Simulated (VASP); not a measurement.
A run of VASP 6.6.1 is set up as follows.

File POSCAR:

```
SnO2
1.0
   -3.2028117005      3.3644341129      3.3644151668
    3.2028117005     -3.3644341129      3.3644151668
    3.2028117005      3.3644341129     -3.3644151668
Sn O
4 8
Direct
    0.9986367979      0.2486367979      0.7500000000
    0.0013632021      0.7513632021      0.2500000000
    0.5000000000      0.5000000000      0.5000000000
    0.5000000000      0.0000000000      0.0000000000
    0.1937818505      0.1947249592      0.5009431087
    0.6950917224      0.7513108814      0.9437808411
    0.1937818505      0.6928387418      0.9990568913
    0.3075300403      0.7513108814      0.5562191589
    0.6924699597      0.2486891186      0.4437808411
    0.3049082776      0.2486891186      0.0562191589
    0.8062181495      0.3071612582      0.0009431087
    0.8062181495      0.8052750408      0.4990568913
```

The input INCAR.step1:

```
  PREC = Accurate
  ENCUT = 520
  ISMEAR = 0
  SIGMA = 0.1
  LREAL = F
  LASPH = T
  NELM = 100
  NBANDS = 64
  GGA = PE
  ALGO = Normal
  EDIFF = 1E-4
  LWAVE = T
  LCHARG = F
```

The input INCAR.step2:

```
  PREC = Accurate
  ENCUT = 520
  EDIFF = 1E-6
  ISMEAR = 0
  SIGMA = 0.1
  LREAL = F
  LASPH = T
  NELM = 100
  ALGO = Normal
  ISIF = 2
  LWAVE = F
  LCHARG = T
  METAGGA = R2SCAN
  LMIXTAU = T
  LELF = T
  LVHAR = T
  NBANDS = 64
  ISTART = 1
```

KPOINTS

```
Automatic mesh
0
Gamma
  4 4 4
```

Potentials or basis: VASP PAW PBE potentials, release 64 (Sn_d, O).

The run is started by

```sh
$ cat potpaw_PBE.64/Sn_d/POTCAR potpaw_PBE.64/O/POTCAR > POTCAR
$ cp INCAR.step1 INCAR
$ mpirun -np 1 vasp_std > vasp.out
$ cp INCAR.step2 INCAR
$ mpirun -np 1 vasp_std > vasp.out
```

Question: Estimate the pressure.

Answer: 1.1 GPa.

Question: Estimate the largest force.

Answer: 0.075 eV/Å.

Stress tensor (GPa, compression positive):
```
1.39 0.00 0.00
0.00 1.02 0.00
0.00 0.00 1.02
```

Caveat: the PAW data sets were made with another functional, which shifts forces and pressure a little.

The r2SCAN single point behind this (12 atoms in its input) took 16 min of wall time on one MPI rank of Intel Xeon Platinum 8259CL (Skylake/Cascade Lake). The host was shared with other jobs.
